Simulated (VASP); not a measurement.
# LiH (Fm-3m) in VASP: elastic constants with PBEsol

Aim: the elastic constants of LiH with PBEsol.

All numbers are computed with VASP 6.6.1; they aren't measurements. Logs are shortened: lines on timing, memory, paths and dates and some standing lists are left out, and cuts for length are marked.

### 1 The cell of the first run

Symmetry: Fm-3m, No. 225, cubic system. The conventional cell has a = 3.980 Å, b = 3.980 Å, c = 3.980 Å, α = 90.00°, β = 90.00°, γ = 90.00°. Li (site symmetry m-3m) has 6 H at 1.99 Å within 2.6 Å. H (site symmetry m-3m) has 6 Li at 1.99 Å within 2.6 Å.

### 2 Elastic constants, PBEsol

The input, INCAR:

```
ALGO = Normal ; EDIFF = 1E-8
ENCUT = 600 ; GGA = PS
IBRION = 6 ; ISIF = 3
ISMEAR = 0 ; LASPH = T
LCHARG = T ; LREAL = F
LWAVE = F ; NBANDS = 9
NELM = 80 ; NFREE = 2
NSW = 1 ; POTIM = 0.015
PREC = Accurate ; SIGMA = 0.05
```

The input, KPOINTS:

```
k-points
0
Gamma
  14 14 14
```

The input, POSCAR:

```
LiH
1.0
    0.0000000000      1.9899638738      1.9899638738
    1.9899638738      0.0000000000      1.9899638738
    1.9899638738      1.9899638738      0.0000000000
Li H
1 1
Direct
    0.0000000000      0.0000000000      0.0000000000
    0.5000000000      0.5000000000      0.5000000000
```

Potentials or basis: VASP PAW PBE potentials, release 64 (Li_sv, H).

On the command line:

```console
$ cat potpaw_PBE.64/Li_sv/POTCAR potpaw_PBE.64/H/POTCAR > POTCAR
$ mpirun -np 1 vasp_std > vasp.out
```

OUTCAR:

```text
EDIFF = 1E-8
   ENCUT = 600
   GGA = PS
   IBRION = 6
   ISIF = 3
   ISMEAR = 0
   LASPH = T
   LREAL = F
   NELM = 80
   NFREE = 2
   NSW = 1
   POTIM = 0.015
   PREC = Accurate

 ion  position               nearest neighbor table
   1  0.000  0.000  0.000-
   2  0.500  0.500  0.500-

  LATTYP: Found a face centered cubic cell.
 ALAT       =     3.9799277476

  Lattice vectors:

 A1 = (   0.0000000000,   1.9899638738,   1.9899638738)
 A2 = (   1.9899638738,   0.0000000000,   1.9899638738)
 A3 = (   1.9899638738,   1.9899638738,   0.0000000000)

Analysis of symmetry for initial positions (statically):
=====================================================================
 Subroutine PRICEL returns:
 Original cell was already a primitive cell.

 Routine SETGRP: Setting up the symmetry group for a
 face centered cubic supercell.

 Subroutine GETGRP returns: Found 48 space group operations
 (whereof 48 operations were pure point group operations)
 out of a pool of 48 trial point group operations.

The static configuration has the point symmetry O_h .

Analysis of symmetry for dynamics (positions and initial velocities):
=====================================================================
 Subroutine PRICEL returns:
 Original cell was already a primitive cell.

 Routine SETGRP: Setting up the symmetry group for a
 face centered cubic supercell.

 Subroutine GETGRP returns: Found 48 space group operations
 (whereof 48 operations were pure point group operations)
 out of a pool of 48 trial point group operations.

The dynamic configuration has the point symmetry O_h .

 Subroutine INISYM returns: Found 48 space group operations
 (whereof 48 operations are pure point group operations),
 and found     1 'primitive' translations

----------------------------------------------------------------------------------------

                                     Primitive cell

  volume of cell :      15.7603

  direct lattice vectors                    reciprocal lattice vectors
     0.000000000  1.989963874  1.989963874    -0.251260843  0.251260843  0.251260843
     1.989963874  0.000000000  1.989963874     0.251260843 -0.251260843  0.251260843
     1.989963874  1.989963874  0.000000000     0.251260843  0.251260843 -0.251260843

  length of vectors
     2.814233899  2.814233899  2.814233899     0.435196546  0.435196546  0.435196546

  position of ions in fractional coordinates (direct lattice)
     0.000000000  0.000000000  0.000000000
     0.500000000  0.500000000  0.500000000

  ion indices of the primitive-cell ions
   primitive index   ion index
                 1           1
                 2           2

----------------------------------------------------------------------------------------

 KPOINTS: k-points

Automatic generation of k-mesh.
 Grid dimensions read from file:
 generate k-points for:   14   14   14

 Generating k-lattice:

  Cartesian coordinates                     Fractional coordinates (reciprocal lattice)
    -0.017947203  0.017947203  0.017947203     0.071428571  0.000000000  0.000000000
     0.017947203 -0.017947203  0.017947203     0.000000000  0.071428571  0.000000000
[... 108 lines left out ...]

------------------------ aborting loop because EDIFF is reached ----------------------------------------

  FORCE on cell =-STRESS in cart. coord.  units (eV):
  Direction    XX          YY          ZZ          XY          YZ          ZX
  --------------------------------------------------------------------------------------
  -------------------------------------------------------------------------------------
  Total       -0.0145166     -0.0145166     -0.0145166      0.0000000      0.0000000      0.0000000
  in kB       -1.4757438     -1.4757438     -1.4757438      0.0000000      0.0000000      0.0000000
  external PRESSURE =      -1.4757438 kB  Pullay stress =       0.0000000 kB
[... 89 lines left out ...]
  FREE ENERGIE OF THE ION-ELECTRON SYSTEM (eV)
  ---------------------------------------------------
  free  energy   TOTEN  =        -6.1205338078 eV

  energy  without entropy=       -6.1205338078  energy(sigma->0) =       -6.12053381

[... ionic steps 4 to 14 ...]

--------------------------------------- Ionic step       15  -------------------------------------------

 number of electron       3.9999998 magnetization

------------------------ aborting loop because EDIFF is reached ----------------------------------------
[... 67 lines left out ...]
--------------------------------------- Ionic step       17  -------------------------------------------

 number of electron       3.9999997 magnetization

 Free energy of the ion-electron system (eV)
  ---------------------------------------------------
  ext. energy  EPLUGINS =         0.00000000
  ---------------------------------------------------
  free energy    TOTEN  =        -6.12122307 eV

  energy without entropy =       -6.12122307  energy(sigma->0) =       -6.12122307

 E-fermi :   0.5913     XC(G=0):  -8.6813

 val. band max:        0.2582403384   @ k =   0.5000   0.5000   0.0000
 cond. band min:       2.9867049600   @ k =   0.5000   0.5000   0.0000
 fundamental gap:      2.7284646216
 Fermi energy:         0.5912697438

 k-point     1 :       0.0000    0.0000    0.0000
  band No.  band energies     occupation
      1     -43.4233      2.00000
      2      -5.3670      2.00000
      3      16.6252      0.00000
      4      18.2011      0.00000
      5      18.2011      0.00000
      6      18.2084      0.00000
      7      22.8566      0.00000
      8      22.8566      0.00000
      9      22.8577      0.00000
[... 265 lines left out ...]
 k-point    24 :       0.2857    0.1429    0.0000
  band No.  band energies     occupation
      1     -43.3913      2.00000
      2      -4.0273      2.00000
      3      10.3263      0.00000
      4      13.4450      0.00000
      5      14.2766      0.00000
      6      17.9784      0.00000
      7      20.3013      0.00000
      8      24.2264      0.00000
      9      26.4526      0.00000

 [... further k-points ...]

------------------------ aborting loop because EDIFF is reached ----------------------------------------

  FORCE on cell =-STRESS in cart. coord.  units (eV):
  Direction    XX          YY          ZZ          XY          YZ          ZX
  --------------------------------------------------------------------------------------
  -------------------------------------------------------------------------------------
  Total       -0.0126836     -0.0148833     -0.0148833      0.0000000      0.0000000      0.0000000
  in kB       -1.2894015     -1.5130189     -1.5130189      0.0000000      0.0000000      0.0000000
  external PRESSURE =      -1.4384798 kB  Pullay stress =       0.0000000 kB
[... 17 lines left out ...]
  FREE ENERGIE OF THE ION-ELECTRON SYSTEM (eV)
  ---------------------------------------------------
  free  energy   TOTEN  =        -6.1212230711 eV

  energy  without entropy=       -6.1212230711  energy(sigma->0) =       -6.12122307

 INTERNAL STRAIN TENSORS FROM STRAINED CELLS
 ============================================

 INTERNAL STRAIN TENSOR FOR ION    1 for displacements in x,y,z  (eV/Angst):
          X           Y           Z          XY          YZ          ZX
  --------------------------------------------------------------------------------
  x     0.00000    -0.00000    -0.00000     0.00000     0.00000     0.00000
  y     0.00000    -0.00000     0.00000     0.00000     0.00000     0.00000
  z     0.00000    -0.00000    -0.00000     0.00000     0.00000     0.00000

 INTERNAL STRAIN TENSORS FROM DISPLACED ATOMS
 ============================================

 INTERNAL STRAIN TENSOR FOR ION    1 for displacements in x,y,z  (eV/Angst):
          X           Y           Z          XY          YZ          ZX
  --------------------------------------------------------------------------------
  x     0.00000     0.00000     0.00000     0.00000     0.00000     0.00000
  y     0.00000     0.00000     0.00000     0.00000     0.00000     0.00000
  z     0.00000     0.00000     0.00000     0.00000     0.00000     0.00000

 INTERNAL STRAIN TENSOR FOR ION    2 for displacements in x,y,z  (eV/Angst):
          X           Y           Z          XY          YZ          ZX
  --------------------------------------------------------------------------------
  x     0.00000     0.00000     0.00000     0.00000     0.00000     0.00000
  y     0.00000     0.00000     0.00000     0.00000     0.00000     0.00000
  z     0.00000     0.00000     0.00000     0.00000     0.00000     0.00000

 Eigenvectors and eigenvalues of the dynamical matrix
 ----------------------------------------------------

   1 f  =   18.784316 THz   118.025341 2PiTHz  626.577353 cm-1    77.685656 meV
             X         Y         Z           dx          dy          dz
      0.000000  0.000000  0.000000     0.327262    0.130515    0.000000
      1.989964  1.989964  1.989964    -0.869296   -0.346683   -0.000000
[... 21 lines left out ...]
   6 f/i=    0.020188 THz     0.126842 2PiTHz    0.673385 cm-1     0.083489 meV
             X         Y         Z           dx          dy          dz
      0.000000  0.000000  0.000000    -0.040851    0.901596   -0.247631
      1.989964  1.989964  1.989964    -0.015379    0.339422   -0.093225

--------------------------------------------------------------------------------------------------------

 ELASTIC MODULI CONTR FROM IONIC RELAXATION (kBar)
 Direction    XX          YY          ZZ          XY          YZ          ZX
 --------------------------------------------------------------------------------
 XX           0.0000      0.0000      0.0000      0.0000      0.0000      0.0000
 YY           0.0000      0.0000      0.0000      0.0000      0.0000      0.0000
 ZZ           0.0000      0.0000      0.0000      0.0000      0.0000      0.0000
 XY           0.0000      0.0000      0.0000      0.0000      0.0000      0.0000
 YZ           0.0000      0.0000      0.0000      0.0000      0.0000      0.0000
 ZX           0.0000      0.0000      0.0000      0.0000      0.0000      0.0000
 --------------------------------------------------------------------------------

 TOTAL ELASTIC MODULI (kBar)
 Direction    XX          YY          ZZ          XY          YZ          ZX
 --------------------------------------------------------------------------------
 XX         907.3535     98.2453     98.2453      0.0000     -0.0000      0.0000
 YY          98.2453    907.3535     98.2453     -0.0000     -0.0000      0.0000
 ZZ          98.2453     98.2453    907.3535     -0.0000     -0.0000      0.0000
 XY           0.0000     -0.0000     -0.0000    482.0601      0.0000     -0.0000
 YZ          -0.0000     -0.0000     -0.0000      0.0000    482.0601      0.0000
 ZX           0.0000      0.0000      0.0000     -0.0000      0.0000    482.0601
 --------------------------------------------------------------------------------
```

Run time: 3.2 min. Hardware: 1 thread of Intel Xeon 6975P-C (Granite Rapids), shared host; peak memory 0.32 GiB.

What came out:

* Elastic constants C11, C12, C44: 91, 10, 48 GPa
* Voigt bulk modulus: 37 GPa
* Highest phonon frequency at Γ, LO-TO splitting left out: 627 cm⁻¹

Phonon frequencies in cm⁻¹ (negative: imaginary):
| q point | frequencies |
| --- | --- |
| (0.000, 0.000, 0.000) | -1 -1 -1 627 627 627 |

Elastic tensor in Voigt notation (GPa, in the Cartesian axes of the cell as first typed):
```
91 10 10  0  0  0
10 91 10  0  0  0
10 10 91  0  0  0
 0  0  0 48  0  0
 0  0  0  0 48  0
 0  0  0  0  0 48
```

Clamped-ion elastic tensor (GPa):
```
91 10 10  0  0  0
10 91 10  0  0  0
10 10 91  0  0  0
 0  0  0 48  0  0
 0  0  0  0 48  0
 0  0  0  0  0 48
```

Pressure term: the cell is under a tension of 0.15 GPa (a pressure of −0.15 GPa), the mean of the first three numbers on the first "in kB" line of OUTCAR. By convention, VASP's IBRION = 6 tables give the curvature of the energy in logarithmic strain, while the moduli and stability follow from the slopes of stress against strain. In a stressed cell the two differ by the pressure in the nine constants of the upper-left block (C11, C12, …, C33). So 0.15 GPa was taken from those nine, and the others, such as C44, are unchanged. The table in the OUTCAR excerpt is as VASP printed it.

Caveat: the cutoff is under 1.25 times the usual one of these potentials, so pressure, stress and relaxed cells hold a basis-set (Pulay) error; the PAW data sets were made with another functional, which shifts forces and pressure a little.
